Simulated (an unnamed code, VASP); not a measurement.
## One calculation of SiO2, two programs

```
Si O
1.0
     4.17730    0.00000    0.00000
     0.00000    4.17730    0.00000
     0.00000    0.00000    2.66520
Si O
2 4
Direct
  0.00000 0.00000 0.00000
  0.50000 0.50000 0.50000
  0.30590 0.30590 0.00000
  0.19410 0.80590 0.50000
  0.69410 0.69410 0.00000
  0.80590 0.19410 0.50000
```

Alike in both runs: task relaxation of cell and atoms; functional r2SCAN; k mesh 6 × 6 × 8; occupations gaussian, width 0.02 eV; no spin polarisation.

|  | VASP | unnamed code |
| --- | --- | --- |
| version | VASP 6.6.1 | unnamed code |
| potentials or method | VASP PAW PBE potentials, release 64 (Si, O) | scalar-relativistic, plane waves, PAW |
| plane-wave cutoff (eV) | 660 | 500 |
| valence electrons in the cell | 32 | 32 |

|  | VASP | unnamed code | unnamed code less VASP |
| --- | --- | --- | --- |
| gap on the k mesh at the Fermi level, each at its own relaxed structure (eV) | 6.51 | 6.51 | -0.001 |
| relaxed volume (Å³/atom) | 7.78 | 7.79 | +0.007 |
| relaxed length of the cell vector where the two differ most in proportion (Å) | 2.672 | 2.669 | -0.0029 |

VASP's potentials were made for PBE, not for r2SCAN.

How long it took:

|  | VASP | unnamed code |
| --- | --- | --- |
| wall time | not given | 35 s |
| run on | 1 core | 1 thread |
| processor | virtual AMD Turin | Intel Xeon at 2.7 GHz |
| launch command | `mpirun -np 1 vasp_std > vasp.out` | `dft run input.yaml --threads 1 --pin off --max-ram 3072MiB --backend cpu --events-out ev --progress --plain --runs-dir out` |

Each run was timed once on a shared host, so it is rough. The unnamed code's time covers its whole relaxation, of 6 steps. The unnamed code was a development build. These times show the scale of the cost.
